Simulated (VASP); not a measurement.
The system is I.

```
CELL_PARAMETERS angstrom
3.63503 -2.39502 0.00000
3.63503 2.39502 0.00000
0.00000 0.00000 9.79344
ATOMIC_POSITIONS crystal
I 0.64930 0.35070 0.38440
I 0.14930 0.85070 0.11560
I 0.35070 0.64930 0.61560
I 0.85070 0.14930 0.88440
```

* Program: VASP 6.6.1
* Task: relaxation of cell and atoms
* Functional: BLYP
* Potentials or basis: VASP PAW PBE potentials, release 64 (I)
* Cutoff: 600 eV
* k mesh: 7 × 7 × 3
* Occupations: fermi-dirac, width 0.05 eV
* Spin: no spin polarisation

At the start: pressure 3.9 GPa; volume 42.63 Å³/atom.

Q: Where does the relaxation end?

A: Over 55 steps the energy falls by 148.9 meV/atom and the volume is 79.08 Å³/atom (+85.5 %); space group Cmce (No. 64, to 0.1 Å) before and after.

Step by step:
| step | energy change (eV) | largest force (eV/Å) | pressure (GPa) | volume (Å³) |
| --- | --- | --- | --- | --- |
| 1 | 0.0000 | 1.1209 | 3.94 | 170.52 |
| 3 | -0.2561 | 0.1414 | 0.45 | 186.46 |
| 5 | -0.4444 | 0.0445 | 0.18 | 208.99 |
| 7 | -0.5263 | 0.2216 | 0.39 | 251.22 |
| 9 | -0.5399 | 0.0411 | -0.08 | 259.74 |
| 11 | -0.5503 | 0.0421 | -0.06 | 262.54 |
| 13 | -0.5667 | 0.1582 | 0.05 | 286.06 |
| 15 | -0.5621 | 0.3071 | 0.62 | 280.43 |
| 17 | -0.5872 | 0.0465 | 0.05 | 289.33 |
| 19 | -0.5880 | 0.0519 | -0.11 | 295.62 |
| 21 | -0.5893 | 0.0211 | -0.05 | 294.79 |
| 23 | -0.5920 | 0.0473 | 0.04 | 303.04 |
| 25 | -0.5927 | 0.0254 | 0.04 | 302.10 |
| 27 | -0.5937 | 0.0223 | 0.06 | 305.56 |
| 29 | -0.5946 | 0.0108 | -0.04 | 311.80 |
| 31 | -0.5945 | 0.0033 | 0.00 | 309.21 |
| 33 | -0.5946 | 0.0053 | -0.02 | 310.67 |
| 35 | -0.5947 | 0.0055 | 0.00 | 310.65 |
| 37 | -0.5948 | 0.0126 | 0.01 | 310.50 |
| 39 | -0.5952 | 0.0154 | 0.00 | 311.38 |
| 41 | -0.5952 | 0.0229 | -0.01 | 311.63 |
| 43 | -0.5953 | 0.0145 | 0.01 | 311.61 |
| 45 | -0.5953 | 0.0097 | 0.02 | 311.68 |
| 47 | -0.5956 | 0.0053 | 0.02 | 313.82 |
| 49 | -0.5956 | 0.0026 | 0.01 | 315.47 |
| 51 | -0.5957 | 0.0163 | -0.03 | 317.46 |
| 53 | -0.5957 | 0.0091 | -0.02 | 316.44 |
| 55 | -0.5958 | 0.0029 | 0.00 | 316.31 |

Final structure:
```
I
1.0
     6.35105   -2.48300    0.00000
     6.35105    2.48300    0.00000
     0.00000    0.00000   10.02907
I
4
Direct
  0.64835 0.35165 0.37893
  0.14835 0.85165 0.12107
  0.35165 0.64835 0.62107
  0.85165 0.14835 0.87893
```

Caveat: the volume moved by over 15 % at a fixed basis, so the end points are rough; this functional lacks dispersion, which holds the molecules together, so the pressure and a relaxed volume are unreliable; the PAW data sets were made with another functional, which shifts forces and pressure a little.

The BLYP cell relaxation behind this (4 atoms in its input) took 41 min of wall time on one MPI rank of Intel Xeon 6975P-C (Granite Rapids). Launch command: `mpirun -np 1 vasp_std > vasp.out`. The host was shared, so the time is rough.
